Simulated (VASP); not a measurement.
# SiGe (Pmmm) in VASP: single point with PBE

Aim: the single point of SiGe with PBE.

All numbers are computed with VASP 6.6.1; they aren't measurements. Logs are shortened: lines on timing, memory, paths and dates and some standing lists are left out, and cuts for length are marked.

## Step 1: The cell of the first run

Symmetry: Pmmm, No. 47, orthorhombic system. Conventional cell: a = 3.722 Å, b = 3.780 Å, c = 9.560 Å, α = 90.00°, β = 90.00°, γ = 90.00°. Si (site symmetry mm2) has 4 Ge at 2.41 to 2.48 Å within 3.2 Å. Within 3.3 Å of Si (site symmetry mmm) lie 4 Ge at 2.49 Å. Within 3.2 Å of Ge (site symmetry mm2) lie 4 Si at 2.41 to 2.49 Å. Ge (site symmetry mmm) has 4 Si at 2.48 Å within 3.3 Å.

## Step 2: Single point, PBE

Input file INCAR:

```
SYSTEM = SiGe
ALGO = Normal
EDIFF = 1E-7
ENCUT = 520
GGA = PE
ISIF = 2
ISMEAR = 0
LASPH = .True.
LCHARG = .False.
LREAL = .False.
LWAVE = .False.
NBANDS = 36
NELM = 100
PREC = Accurate
SIGMA = 0.1
```

Input file KPOINTS:

```
k-points
0
Gamma
  10 10 4
  0 0 0
```

Input file POSCAR:

```
SiGe
1.0
    3.7215492720      0.0000000000      0.0000000000
    0.0000000000      3.7797935784      0.0000000000
    0.0000000000      0.0000000000      9.5601542425
Si Ge
3 3
Direct
    0.5000000000      0.5000000000      0.1713530073
    0.5000000000      0.5000000000      0.8286469927
    0.0000000000      0.0000000000      0.5000000000
    0.5000000000      0.0000000000      0.3274891881
    0.0000000000      0.5000000000      0.0000000000
    0.5000000000      0.0000000000      0.6725108119
```

Potentials or basis: VASP PAW PBE potentials, release 64 (Si, Ge_d).

Run with:

```console
> cat potpaw_PBE.64/Si/POTCAR potpaw_PBE.64/Ge_d/POTCAR > POTCAR
> mpirun -np 1 vasp_std > vasp.out
```

OUTCAR:

```text
SYSTEM = SiGe
   EDIFF = 1E-7
   ENCUT = 520
   GGA = PE
   ISIF = 2
   ISMEAR = 0
   LASPH = .True.
   LREAL = .False.
   NELM = 100
   PREC = Accurate

 ion  position               nearest neighbor table
   1  0.500  0.500  0.171-   4 2.41   4 2.41   5 2.48   5 2.48
   2  0.500  0.500  0.829-   6 2.41   6 2.41   5 2.48   5 2.48
   3  0.000  0.000  0.500-   4 2.49   6 2.49   4 2.49   6 2.49
   4  0.500  0.000  0.327-   1 2.41   1 2.41   3 2.49   3 2.49
   5  0.000  0.500  0.000-   1 2.48   2 2.48   1 2.48   2 2.48
   6  0.500  0.000  0.673-   2 2.41   2 2.41   3 2.49   3 2.49

  LATTYP: Found a simple orthorhombic cell.
 ALAT       =     3.7215492720
 B/A-ratio  =     1.0156505536
 C/A-ratio  =     2.5688640788

  Lattice vectors:

 A1 = (   3.7215492720,   0.0000000000,   0.0000000000)
 A2 = (   0.0000000000,   3.7797935784,   0.0000000000)
 A3 = (   0.0000000000,   0.0000000000,   9.5601542425)

Analysis of symmetry for initial positions (statically):
=====================================================================
 Subroutine PRICEL returns:
 Original cell was already a primitive cell.

 Routine SETGRP: Setting up the symmetry group for a
 simple orthorhombic supercell.

 Subroutine GETGRP returns: Found  8 space group operations
 (whereof  8 operations were pure point group operations)
 out of a pool of  8 trial point group operations.

The static configuration has the point symmetry D_2h.

Analysis of symmetry for dynamics (positions and initial velocities):
=====================================================================
 Subroutine PRICEL returns:
 Original cell was already a primitive cell.

 Routine SETGRP: Setting up the symmetry group for a
 simple orthorhombic supercell.

 Subroutine GETGRP returns: Found  8 space group operations
 (whereof  8 operations were pure point group operations)
 out of a pool of  8 trial point group operations.

The dynamic configuration has the point symmetry D_2h.

 Subroutine INISYM returns: Found  8 space group operations
 (whereof  8 operations are pure point group operations),
 and found     1 'primitive' translations

----------------------------------------------------------------------------------------

                                     Primitive cell

[... 93 lines left out ...]
   LNONCOLLINEAR =      F non collinear calculations
   LSORBIT =      F    spin-orbit coupling
   LASPH  =      T    aspherical Exc in radial PAW
   ENCUT  =  520.0 eV  38.22 Ry    6.18 a.u.   6.92  7.03 17.78*2*pi/ulx,y,z
   NELM   =    100;   NELMIN=  2; NELMDL= -5     # of ELM steps
   EDIFF  = 0.1E-06   stopping-criterion for ELM
   LREAL  =      F    real-space projection
   EDIFFG = 0.1E-05   stopping-criterion for IOM
   NSW    =      0    number of steps for IOM
   IBRION =     -1    ionic relax: 0-MD 1-quasi-New 2-CG
   NFREE  =      0    steps in history (QN), initial steepest desc. (CG)
   ISIF   =      2    stress and relaxation
   ISYM   =      2    0-nonsym 1-usesym 2-fastsym
   POTIM  = 0.5000    time-step for ionic-motion
   TEBEG  =    0.0;   TEEND  =   0.0 temperature during run
   PSTRESS=    0.0 pullay stress
   NELECT =      54.0000    total number of electrons
   NUPDOWN=      -1.0000    fix difference up-down
   EMIN   =  10.00;   EMAX   =-10.00  energy-range for DOS
   EFERMI =   0.00;   METHOD = LEGACY
   ISMEAR =     0;   SIGMA  =   0.10  broadening in eV -4-tet -1-fermi 0-gaus
   EFERMI_NEDOS =   21; number of points for ismear=-14 and -15
   IALGO  =     38    algorithm
   IMIX   =      4    mixing-type and parameters
     AMIX     =   0.40;   BMIX     =  1.00
     AMIX_MAG =   1.60;   BMIX_MAG =  1.00
  volume/ion in A,a.u.               =      22.41       151.25
  Fermi-wavevector in a.u.,A,eV,Ry     =   1.207778  2.282370 19.847200  1.458728
  Thomas-Fermi vector in A             =   2.343406
   LORBIT       =      0    0 simple, 1 ext, 2 COOP (PROOUT), +10 PAW based schemes
   GGA     = PE    functional components
   LHFCALC =     F    Hartree Fock is set to
   AEXX    =    0.0000 exact exchange contribution
   IVDW    =     0    specifies the selected vdW correction
   LEPSILON=     F    determine dielectric tensor
   LRPA    =     F    only Hartree local field effects (RPA)
 non-spin polarized calculation
 Gauss-broadening in eV      SIGMA  =   0.10
  energy-cutoff  :      520.00
  volume of cell :      134.48
 maximum number of plane-waves:      3650
 NGX is ok and might be reduce to    28
   NGX = 13   NGY = 15   NGZ = 35

 number of electron      53.9999948 magnetization

 Free energy of the ion-electron system (eV)
  ---------------------------------------------------
  ext. energy  EPLUGINS =         0.00000000
  ---------------------------------------------------
  free energy    TOTEN  =       -27.05423111 eV

  energy without entropy =      -27.04481118  energy(sigma->0) =      -27.04952115

 E-fermi :   4.8581     XC(G=0):  -9.5828

 val. band max:        4.8488337372   @ k =   0.3000   0.5000   0.2500
 cond. band min:       4.8665436235   @ k =   0.0000   0.1000   0.0000
 fundamental gap:      0.0177098863
 Fermi energy:         4.8581297127

 k-point     1 :       0.0000    0.0000    0.0000
  band No.  band energies     occupation
      1     -19.7797      2.00000
      2     -19.7347      2.00000
      3     -19.7305      2.00000
      4     -19.7095      2.00000
      5     -19.6783      2.00000
      6     -19.5915      2.00000
[... 925 lines left out ...]
     35       9.0566      0.00000
     36      10.6828      0.00000

 [... further k-points ...]
[... 5 lines left out ...]
  --------------------------------------------------------------------------------------
  -------------------------------------------------------------------------------------
  Total       -0.0452677     -0.0707990     -0.0590445      0.0000000      0.0000000      0.0000000
  in kB       -0.5393146     -0.8434925     -0.7034497      0.0000000      0.0000000      0.0000000
  external PRESSURE =      -0.6954189 kB  Pullay stress =       0.0000000 kB

 VOLUME and BASIS-vectors are now :
 -----------------------------------------------------------------------------
  energy-cutoff  :      520.00
  volume of cell :      134.48
      direct lattice vectors                 reciprocal lattice vectors
     3.721549272  0.000000000  0.000000000     0.268705296  0.000000000  0.000000000
     0.000000000  3.779793578  0.000000000     0.000000000  0.264564712  0.000000000
     0.000000000  0.000000000  9.560154242     0.000000000  0.000000000  0.104600823

 POSITION                                       TOTAL-FORCE (eV/Angst)
 -----------------------------------------------------------------------------------
      1.86077      1.88990      1.63816         0.000000      0.000000      0.007736
      1.86077      1.88990      7.92199         0.000000      0.000000     -0.007736
      0.00000      0.00000      4.78008         0.000000      0.000000      0.000000
      1.86077      0.00000      3.13085         0.000000      0.000000     -0.005146
      0.00000      1.88990      0.00000         0.000000      0.000000      0.000000
      1.86077      0.00000      6.42931         0.000000      0.000000      0.005146
 -----------------------------------------------------------------------------------
    total drift:                                0.000000     -0.000000      0.000000

  FREE ENERGIE OF THE ION-ELECTRON SYSTEM (eV)
  ---------------------------------------------------
  free  energy   TOTEN  =       -27.0542311113 eV

  energy  without entropy=      -27.0448111797  energy(sigma->0) =      -27.04952115
```

OSZICAR:

```text
N       E                     dE             d eps       ncg     rms          rms(c)
DAV:   1     0.487181695317E+03    0.48718E+03   -0.25706E+04  9348   0.314E+03
DAV:   2     0.601262618219E+02   -0.42706E+03   -0.41176E+03  7808   0.799E+02
DAV:   3    -0.224762542127E+02   -0.82603E+02   -0.81153E+02  8944   0.190E+02
DAV:   4    -0.272367687805E+02   -0.47605E+01   -0.47234E+01  9416   0.516E+01
DAV:   5    -0.273455429147E+02   -0.10877E+00   -0.10872E+00  9208   0.868E+00    0.591E+00
DAV:   6    -0.271341577502E+02    0.21139E+00   -0.20565E-01  9536   0.374E+00    0.343E+00
DAV:   7    -0.270521384952E+02    0.82019E-01   -0.21908E-01  9064   0.300E+00    0.333E-01
DAV:   8    -0.270536590915E+02   -0.15206E-02   -0.30909E-02  9292   0.135E+00    0.187E-01
DAV:   9    -0.270540302039E+02   -0.37111E-03   -0.15688E-03  9712   0.222E-01    0.115E-01
DAV:  10    -0.270542053483E+02   -0.17514E-03   -0.29200E-04  9024   0.110E-01    0.275E-02
DAV:  11    -0.270542275144E+02   -0.22166E-04   -0.50514E-05  9408   0.531E-02    0.106E-02
DAV:  12    -0.270542305140E+02   -0.29997E-05   -0.81282E-06  9112   0.152E-02    0.347E-03
DAV:  13    -0.270542311196E+02   -0.60553E-06   -0.12618E-06  8376   0.699E-03    0.151E-03
DAV:  14    -0.270542311113E+02    0.82509E-08   -0.76305E-08  5884   0.167E-03
   1 F= -.27054231E+02 E0= -.27049521E+02  d E =-.941993E-02
```

stdout:

```text
POSCAR found type information on POSCAR SiGe
 POSCAR found :  2 types and       6 ions
 scaLAPACK will be used
 LDA part: xc-table for (Slater+PW92), standard interpolation
 POSCAR, INCAR and KPOINTS ok, starting setup
 FFT: planning ... GRIDC
 FFT: planning ... GRID_SOFT
 FFT: planning ... GRID
 WAVECAR not read
 entering main loop
```

Run time: 6.1 min. Hardware: 1 thread of Intel Xeon Platinum 8375C at 2.90GHz (Ice Lake), shared host; peak memory 0.5 GiB.

What came out:

```
Free energy            : -27.0542 eV
Pressure               : -0.1 GPa
Largest force          : 0.008 eV/Å
Band gap on the k mesh : zero (band 27 reaches 6.16 eV, above the bottom of band 28 at 3.57 eV)
```

Forces on the atoms (eV/Å):
```
Si   0.000  0.000  0.008
Si   0.000  0.000 -0.008
Si   0.000  0.000  0.000
Ge   0.000  0.000 -0.005
Ge   0.000  0.000  0.000
Ge   0.000  0.000  0.005
```

Levels at points of the mesh, in eV from the Fermi level:
```tsv
k point	band 24	band 25	band 26	band 27	band 28	band 29	band 30	band 31
(0.00, 0.00, 0.00)	-1.00	-0.82	-0.07	-0.07	0.50	1.17	1.76	2.46
(0.50, 0.00, 0.00)	-2.63	-0.87	-0.56	-0.51	1.89	2.02	2.35	2.66
(0.00, 0.50, 0.00)	-2.15	-1.89	-1.23	-0.99	1.68	1.79	1.86	2.05
(0.50, 0.50, 0.00)	-3.50	-3.41	-1.51	-1.44	-0.94	-0.65	1.51	1.74
(0.00, 0.00, 0.50)	-1.61	-1.61	1.26	1.30	1.31	1.47	1.59	1.74
(0.50, 0.00, 0.50)	-0.99	-0.73	-0.73	-0.68	1.61	1.70	2.16	2.18
(0.00, 0.50, 0.50)	-1.23	-0.99	-0.29	-0.27	1.11	1.13	1.66	1.77
(0.50, 0.50, 0.50)	-3.55	-3.49	-1.58	-1.30	-1.13	-1.11	0.75	0.96
```
